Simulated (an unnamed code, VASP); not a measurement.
TiAl2 in VASP and in the unnamed code

```xyz
6
Lattice="1.9868 -5.9692 0.0021 2.0411 5.9870 0.0551 0.0583 0.0176 4.1239" Properties=species:S:1:pos:R:3 pbc="T T T"
Ti    2.0270   -1.7592    0.0320
Ti    2.0157    1.7806    0.0652
Al    0.0397    0.0047    0.0774
Al    2.0096   -3.8601    2.1060
Al    2.0332    4.0241    2.1326
Al    2.0135    0.0118    2.0348
```

Change from the starting cell: kmesh displaced: [6, 6, 6] Gamma-centred.

Alike in both runs: task single point; functional r2SCAN; k mesh 6 × 6 × 6; occupations gaussian, width 0.1 eV; no spin polarisation.

|  | VASP | unnamed code |
| --- | --- | --- |
| version | VASP 6.6.1 | unnamed code |
| potentials or method | VASP PAW PBE potentials, release 64 (Ti_sv, Al), cutoff 520 eV | scalar-relativistic, plane waves, PAW |
| valence electrons in the cell | 36 | 36 |

|  | VASP | unnamed code | unnamed code less VASP |
| --- | --- | --- | --- |
| gap on the k mesh at the Fermi level (eV) | none | none | - |
| pressure (GPa) | -4.2 | -4.2 | +0.04 |
| traceless stress, the component that is largest in VASP (GPa) | 4.02 | 4.01 | -0.011 |
| rms of the force components (eV/Å) | 0.504 | 0.502 | -0.0020 |

VASP's potentials were made for PBE, not for r2SCAN. Atom by atom the forces differ by 0.003 eV/Å (rms over components). A gap of «none» marks a metal or a gap that the smearing closes.

Cost of the runs:

|  | VASP | unnamed code |
| --- | --- | --- |
| wall time | not given | 54 s |
| run on | 1 core | 1 thread |
| processor | Intel Xeon Platinum 8488C (Sapphire Rapids) | Arm Neoverse V1 |
| launch command | `mpirun -np 1 vasp_std > vasp.out` | `dft run input.yaml --threads 1 --pin off --max-ram 2560MiB --backend cpu --events-out ev --progress --plain --runs-dir out` |

Each time is that of a single run on a shared host, so it is rough. A run may also have computed things that aren't shown. The unnamed code was a development build. These times show the scale of the cost.
